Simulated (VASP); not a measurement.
## OsBrCl: single point with HSE06

System: OsBrCl, a slab with vacuum.

```
Os Cl Br
1.0
     3.71603    0.00000    0.00000
    -1.85802    3.21818    0.00000
     0.00000    0.00000   29.90623
Os Cl Br
1 1 1
Direct
  0.00000 0.00000 0.30167
  0.33333 0.66667 0.34185
  0.66667 0.33333 0.25930
```

- Program: VASP 6.6.1
- Task: single point
- Functional: HSE06
- Potentials or basis: VASP PAW PBE potentials, release 64 (Os, Cl, Br)
- Cutoff: 520 eV
- k mesh: 6 × 6 × 1
- Occupations: gaussian, width 0.01 eV
- Spin: no spin polarisation
- Dipole correction: yes
- Grid for exact exchange (PRECFOCK): Normal
- Further INCAR settings: ALGO = Normal; EDIFF = 1e-07; NBANDS = 18
- Share of exact exchange: 0.25
- Screening parameter: 0.2079 1/Å

* Largest force: 0.127 eV/Å
* Band gap on the k mesh: 2.95 eV

Forces on the atoms (eV/Å):
```
Os   0.000  0.000  0.127
Cl   0.000  0.000 -0.111
Br   0.000  0.000 -0.016
```

Levels at points of the mesh, in eV from the valence-band top:
```tsv
k point	band 8	band 9	band 10	band 11	band 12	band 13	band 14	band 15
(0.00, 0.00, 0.00)	-3.43	-1.38	-1.38	-0.27	3.81	3.81	4.23	5.14
(0.50, 0.00, 0.00)	-4.21	-1.26	-0.56	-0.53	3.82	3.92	5.75	6.36
```

Run time: 45 min on 1 thread of Intel Xeon 8259CL (shared host), peak memory 0.67 GiB.

Caveat: the PAW data sets were made with another functional, which shifts forces and pressure a little; spin-orbit coupling is left out, which moves the levels of the heavy elements.
